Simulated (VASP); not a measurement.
# Al3Cu2 (P-3m1) in VASP: notebook

The runs below take Al3Cu2 through vibrations by perturbation theory, with PBEsol.

Everything below comes from runs of VASP 6.6.1. Logs are shortened: lines on timing, memory, paths and dates and some standing lists are left out, and cuts for length are marked.

## 1. The cell of the first run

The structure is trigonal, space group P-3m1 (No. 164). Conventional cell: a = 4.077 Å, b = 4.077 Å, c = 4.958 Å, α = 90.00°, β = 90.00°, γ = 120.00°. Al (site symmetry -3m) has 6 Cu at 2.48 Å and 6 Al at 2.93 Å within 3.3 Å. Al (site symmetry 3m) has 5 Cu at 2.43 to 2.54 Å and 6 Al at 2.77 to 2.93 Å within 3.2 Å. Within 3.2 Å of Cu (site symmetry 3m) lie 8 Al at 2.43 to 2.54 Å and 3 Cu at 2.82 Å.

## 2. Vibrations by perturbation theory, PBEsol

The input, INCAR:

```
  PREC = Accurate
  ENCUT = 520
  EDIFF = 1E-8
  ISMEAR = -1
  SIGMA = 0.15
  LREAL = F
  LASPH = T
  NELM = 60
  ALGO = Normal
  ISIF = 2
  LWAVE = F
  LCHARG = F
  GGA = PS
  NBANDS = 24
  IBRION = 8
  NSW = 1
  KPAR = 4
```

The input, KPOINTS:

```
regular mesh
0
Gamma
  12 12 8
```

The input, POSCAR:

```
Al3Cu2
1.0
    4.0774154995      0.0000000000      0.0000000000
   -2.0387077498      3.5311454043      0.0000000000
    0.0000000000      0.0000000000      4.9577025660
Al Cu
3 2
Direct
    0.0000000000      0.0000000000      0.0000000000
    0.3333333333      0.6666666667      0.3519703827
    0.6666666667      0.3333333333      0.6480296173
    0.3333333333      0.6666666667      0.8430372333
    0.6666666667      0.3333333333      0.1569627667
```

Potentials or basis: VASP PAW PBE potentials, release 64 (Al, Cu).

Run with:

```console
> cat potpaw_PBE.64/Al/POTCAR potpaw_PBE.64/Cu/POTCAR > POTCAR
> mpirun -np 4 vasp_std > vasp.out
```

OUTCAR:

```text
PREC = Accurate
   ENCUT = 520
   EDIFF = 1E-8
   ISMEAR = -1
   LREAL = F
   LASPH = T
   NELM = 60
   ISIF = 2
   GGA = PS
   IBRION = 8
   NSW = 1

 ion  position               nearest neighbor table
   1  0.000  0.000  0.000-   4 2.48   5 2.48   4 2.48   5 2.48   5 2.48   4 2.48   2 2.93   3 2.93
                             2 2.93   3 2.93   2 2.93   3 2.93
   2  0.333  0.667  0.352-   4 2.43   4 2.52   5 2.54   5 2.54   5 2.54   3 2.77   3 2.77   3 2.77
                             1 2.93   1 2.93   1 2.93
   3  0.667  0.333  0.648-   5 2.43   5 2.52   4 2.54   4 2.54   4 2.54   2 2.77   2 2.77   2 2.77
                             1 2.93   1 2.93   1 2.93
   4  0.333  0.667  0.843-   2 2.43   1 2.48   1 2.48   1 2.48   2 2.52   3 2.54   3 2.54   3 2.54

   5  0.667  0.333  0.157-   3 2.43   1 2.48   1 2.48   1 2.48   3 2.52   2 2.54   2 2.54   2 2.54

  LATTYP: Found a hexagonal cell.
 ALAT       =     4.0774154995
 C/A-ratio  =     1.2158933929

  Lattice vectors:

 A1 = (   4.0774154995,   0.0000000000,   0.0000000000)
 A2 = (  -2.0387077498,   3.5311454043,   0.0000000000)
 A3 = (   0.0000000000,   0.0000000000,   4.9577025660)

Analysis of symmetry for initial positions (statically):
=====================================================================
 Subroutine PRICEL returns:
 Original cell was already a primitive cell.

 Routine SETGRP: Setting up the symmetry group for a
 hexagonal supercell.

 Subroutine GETGRP returns: Found 12 space group operations
 (whereof 12 operations were pure point group operations)
 out of a pool of 24 trial point group operations.

The static configuration has the point symmetry D_3d.

Analysis of symmetry for dynamics (positions and initial velocities):
=====================================================================
 Subroutine PRICEL returns:
 Original cell was already a primitive cell.

 Routine SETGRP: Setting up the symmetry group for a
 hexagonal supercell.

 Subroutine GETGRP returns: Found 12 space group operations
 (whereof 12 operations were pure point group operations)
 out of a pool of 24 trial point group operations.

The dynamic configuration has the point symmetry D_3d.

 Subroutine INISYM returns: Found 12 space group operations
 (whereof 12 operations are pure point group operations),
 and found     1 'primitive' translations

----------------------------------------------------------------------------------------

                                     Primitive cell

  volume of cell :      71.3807

  direct lattice vectors                    reciprocal lattice vectors
     4.077415499  0.000000000  0.000000000     0.245253396  0.141597114  0.000000000
    -2.038707750  3.531145404  0.000000000     0.000000000  0.283194229  0.000000000
     0.000000000  0.000000000  4.957702566     0.000000000  0.000000000  0.201706332

  length of vectors
[... 798 lines left out ...]
  --------------------------------------------------------------------------------------
  -------------------------------------------------------------------------------------
  Total        1.0230968      1.0230968      1.0428729     -0.0000000     -0.0000000      0.0000000
  in kB       22.9639325     22.9639325     23.4078183     -0.0000000     -0.0000000      0.0000000
  external PRESSURE =      23.1118944 kB  Pullay stress =       0.0000000 kB

 VOLUME and BASIS-vectors are now :
 -----------------------------------------------------------------------------
  energy-cutoff  :      520.00
  volume of cell :       71.38
      direct lattice vectors                 reciprocal lattice vectors
     4.077415499  0.000000000  0.000000000     0.245253396  0.141597114  0.000000000
    -2.038707750  3.531145404  0.000000000     0.000000000  0.283194229  0.000000000
     0.000000000  0.000000000  4.957702566     0.000000000  0.000000000  0.201706332

 POSITION                                       TOTAL-FORCE (eV/Angst)
 -----------------------------------------------------------------------------------
      0.00000      0.00000      0.00000         0.000000     -0.000000      0.000000
     -0.00000      2.35410      1.74496        -0.000000      0.000000      0.004488
      2.03871      1.17705      3.21274         0.000000     -0.000000     -0.004488
     -0.00000      2.35410      4.17953         0.000000      0.000000     -0.001423
      2.03871      1.17705      0.77817         0.000000     -0.000000      0.001423
 -----------------------------------------------------------------------------------
    total drift:                               -0.000000      0.000000      0.000000

  FREE ENERGIE OF THE ION-ELECTRON SYSTEM (eV)
  ---------------------------------------------------
  free  energy   TOTEN  =       -21.7538056557 eV

  energy  without entropy=      -21.6610339350  energy(sigma->0) =      -21.70741980

[... ionic steps 2 to 12 ...]

--------------------------------------- Ionic step       13  -------------------------------------------

------------------------ aborting loop because EDIFF is reached ----------------------------------------

[... ionic steps 14 to 14 ...]

--------------------------------------- Ionic step       15  -------------------------------------------

 Free energy of the ion-electron system (eV)
  ---------------------------------------------------
  ---------------------------------------------------
  free energy    TOTEN  =        -0.24512017 eV

  energy without entropy =       -0.24510805

------------------------ aborting loop because EDIFF is reached ----------------------------------------

 INTERNAL STRAIN TENSOR  FOR ION    4  DIRECTION 3   (eV/Angst):
 -----------------------------------------------------------------------------
     1.58323 -0.00000 -0.00000
    -0.00000  1.58323 -0.00000
    -0.00000  0.00000 -3.54842

 INTERNAL STRAIN TENSOR FOR ION    5 for displacements in x,y,z  (eV/Angst):
          X           Y           Z          XY          YZ          ZX
  --------------------------------------------------------------------------------
  x     0.00000    -0.00000    -0.00000    -1.42760    -0.00000     1.05237
  y    -1.42760     1.42760     0.00000    -0.00000     1.01547    -0.00000
  z    -1.58323    -1.58323     3.54842     0.00000     0.00000    -0.00000

 SECOND DERIVATIVES (NOT SYMMETRIZED)
 ------------------------------------
               1X          1Y          1Z          2X          2Y          2Z          3X          3Y          3Z          4X          4Y          4Z          5X          5Y          5Z
  1X    -9.475511    0.000000    0.000000    0.934650   -0.000000    0.000000    0.934650   -0.000000    0.000000    3.803106   -0.000000    0.000000    3.803106   -0.000000    0.000000
  1Y     0.000000   -9.475511    0.000000   -0.000000    0.934650    0.000000   -0.000000    0.934650    0.000000   -0.000000    3.803106    0.000000   -0.000000    3.803106    0.000000
  1Z    -0.000000    0.000000   -3.266159    0.000000    0.000000    1.265677    0.000000    0.000000    1.265677   -0.000000    0.000000    0.367402   -0.000000    0.000000    0.367402
  2X     0.936962   -0.000000    0.000000   -5.070822    0.000000    0.000000    1.889794   -0.000000    0.000000   -0.479590    0.000000   -0.000000    2.723657   -0.000000    0.000000
  2Y    -0.000000    0.936962    0.000000    0.000000   -5.070822    0.000000   -0.000000    1.889794    0.000000    0.000000   -0.479590    0.000000   -0.000000    2.723657    0.000000
  2Z     0.000000    0.000000    1.260293   -0.000000    0.000000  -10.223028    0.000000    0.000000    2.071775   -0.000000    0.000000    5.904315    0.000000    0.000000    0.986645
  3X     0.936962   -0.000000    0.000000    1.889794   -0.000000    0.000000   -5.070822    0.000000    0.000000    2.723657   -0.000000    0.000000   -0.479590    0.000000   -0.000000
  3Y    -0.000000    0.936962    0.000000   -0.000000    1.889794    0.000000    0.000000   -5.070822    0.000000   -0.000000    2.723657    0.000000    0.000000   -0.479590    0.000000
  3Z     0.000000    0.000000    1.260293    0.000000    0.000000    2.071775   -0.000000    0.000000  -10.223028    0.000000    0.000000    0.986645   -0.000000    0.000000    5.904315
  4X     3.796799   -0.000000    0.000000   -0.485352    0.000000   -0.000000    2.716567   -0.000000   -0.000000   -6.011154    0.000000    0.000000   -0.016861    0.000000   -0.000000
  4Y    -0.000000    3.796799    0.000000    0.000000   -0.485352   -0.000000   -0.000000    2.716567    0.000000    0.000000   -6.011154   -0.000000    0.000000   -0.016861    0.000000
  4Z    -0.000000    0.000000    0.362164    0.000000    0.000000    5.889621   -0.000000   -0.000000    0.976829    0.000000    0.000000   -7.783270    0.000000    0.000000    0.554656
  5X     3.796799   -0.000000    0.000000    2.716567   -0.000000   -0.000000   -0.485352    0.000000   -0.000000   -0.016861    0.000000   -0.000000   -6.011154    0.000000    0.000000
  5Y    -0.000000    3.796799    0.000000   -0.000000    2.716567    0.000000    0.000000   -0.485352   -0.000000    0.000000   -0.016861    0.000000    0.000000   -6.011154   -0.000000
  5Z    -0.000000    0.000000    0.362164   -0.000000   -0.000000    0.976829    0.000000    0.000000    5.889621    0.000000    0.000000    0.554656    0.000000    0.000000   -7.783270

 Eigenvectors and eigenvalues of the dynamical matrix
 ----------------------------------------------------

   1 f  =   10.993155 THz    69.072033 2PiTHz  366.692194 cm-1    45.464017 meV
             X         Y         Z           dx          dy          dz
      0.000000  0.000000  0.000000     0.000000    0.000000    0.000000
     -0.000000  2.354097  1.744964     0.000000    0.000000   -0.672131
      2.038708  1.177048  3.212738    -0.000000   -0.000000    0.672131
     -0.000000  2.354097  4.179528    -0.000000   -0.000000    0.219636
      2.038708  1.177048  0.778175    -0.000000   -0.000000   -0.219636
[... 105 lines left out ...]
  15 f/i=    0.010100 THz     0.063462 2PiTHz    0.336910 cm-1     0.041771 meV
             X         Y         Z           dx          dy          dz
      0.000000  0.000000  0.000000    -0.000000    0.000000   -0.358825
     -0.000000  2.354097  1.744964    -0.000000    0.000000   -0.359843
      2.038708  1.177048  3.212738    -0.000000    0.000000   -0.359843
     -0.000000  2.354097  4.179528    -0.000000    0.000000   -0.553295
      2.038708  1.177048  0.778175    -0.000000    0.000000   -0.553295

--------------------------------------------------------------------------------------------------------

 ELASTIC MODULI CONTR FROM IONIC RELAXATION (kBar)
 Direction    XX          YY          ZZ          XY          YZ          ZX
 --------------------------------------------------------------------------------
 XX        -229.4602    202.1425     32.4025      0.0000      4.4158     -0.0000
 YY         202.1425   -229.4602     32.4025      0.0000     -4.4158      0.0000
 ZZ          32.4025     32.4025    -96.2406     -0.0000      0.0000     -0.0000
 XY           0.0000      0.0000     -0.0000   -215.8013      0.0000      5.8196
 YZ           4.4158     -4.4158      0.0000      0.0000     -7.9294      0.0000
 ZX          -0.0000      0.0000     -0.0000      5.8196      0.0000     -8.4411
 --------------------------------------------------------------------------------
```

Wall time 32 min (4 MPI ranks of Oxide Virtual Turin-like, shared host); peak memory 1.8 GiB.

Results:

```yaml
Highest_phonon_frequency_at_Γ: 367 cm⁻¹
```

Phonon frequencies in cm⁻¹ (negative: imaginary):
```tsv
q point	frequencies
(0.000, 0.000, 0.000)	0 0 0 131 131 159 187 206 206 280 280 333 333 333 367
```

Caveat: the cell stands under pressure or tension, which shifts response properties; the PAW data sets were made with another functional, which shifts forces and pressure a little.

(Part 1 of 2 ends here.)
